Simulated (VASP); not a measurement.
A run of VASP 6.6.1:

File INCAR:

```
SYSTEM = HgBr
ALGO     = Normal         ! electronic algorithm
EDIFF    = 1E-6           ! SCF threshold, eV
ENCUT    = 410            ! plane-wave cutoff, eV
GGA      = PE             ! functional
GGA_COMPAT= .FALSE.      
ISIF     = 2              ! what is computed and relaxed
ISMEAR   = 0              ! smearing method
LASPH    = .TRUE.         ! aspherical terms in the spheres
LCHARG   = .TRUE.         ! write CHGCAR
LORBIT   = 11             ! projections on sites
LORBMOM  = .TRUE.       
LREAL    = .FALSE.        ! projectors in reciprocal space
LSORBIT  = .TRUE.         ! spin-orbit coupling
LVHAR    = .TRUE.       
LWAVE    = .FALSE.        ! write WAVECAR
MAGMOM   = 0 0 0 0 0 0 0 0 0 0 0 0 ! initial moments
NBANDS   = 68             ! bands
NELM     = 200            ! most SCF steps
NELMDL   = -8           
PREC     = Accurate       ! precision mode
SIGMA    = 0.01           ! smearing width, eV
```

The input KPOINTS:

```
k-points
0
G
  1 1 1
  0 0 0
```

POSCAR

```
HgBr
1.0
   13.8900000000      0.0000000000      0.0000000000
    0.0000000000      9.0000000000      0.0000000000
    0.0000000000      0.0000000000     13.4700000000
Hg Br
2 2
Direct
    0.4998862500      0.5000000000      0.6651618400
    0.4998862500      0.5000000000      0.3340757200
    0.6757991400      0.5000000000      0.6660504800
    0.3239740800      0.5000000000      0.6660504800
```

Potentials or basis: VASP PAW PBE potentials, release 64 (Hg_sv_GW, Br).

Launch:

```sh
$ cat potpaw_PBE.64/Hg_sv_GW/POTCAR potpaw_PBE.64/Br/POTCAR > POTCAR
$ mpirun -np 1 vasp_ncl > vasp.out
```

Hardware: 1 thread of Intel(R) Xeon(R) 6975P-C (Granite Rapids) (shared host).

Q: How long does it take, and how much memory?

A: It took 11 min on 1 thread of Intel(R) Xeon(R) 6975P-C (Granite Rapids) (shared host), peak memory 2.7 GiB. Counts: scf iterations 28, k points 1.
